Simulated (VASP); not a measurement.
## Be: single point with PBEsol

Be:

```
Be
1.0
     0.00000    2.43679    2.43679
     2.43679    0.00000    2.43679
     2.43679    2.43679    0.00000
Be
2
Direct
  0.00000 0.00000 0.00000
  0.25000 0.25000 0.25000
```

This isn't the form of Be at room conditions, which is hcp.

```
Program             : VASP 6.6.1
Task                : single point
Functional          : PBEsol
Potentials or basis : VASP PAW PBE potentials, release 64 (Be)
Cutoff              : 600 eV
k mesh              : 16 × 16 × 16
Occupations         : fermi-dirac, width 0.05 eV
Spin                : no spin polarisation
```

* Pressure: 0.1 GPa
* Band gap on the k mesh: zero (bands 2 and 3 overlap by 6.35 eV)

Levels at points of the mesh, in eV from the Fermi level:
```csv
k point,band 1,band 2,band 3,band 4,band 5
"(0.00, 0.00, 0.00)",-7.36,4.83,4.83,4.83,7.35
"(0.50, 0.00, 0.00)",-3.67,-3.57,3.07,3.07,8.50
"(0.50, 0.50, 0.00)",-2.42,-2.42,0.73,0.73,6.21
```

Run time: 23 s on 1 thread of Intel Xeon 8481C, on a shared host, peak memory 0.17 GiB.

Caveat: the PAW data sets were made with another functional, which shifts forces and pressure a little.
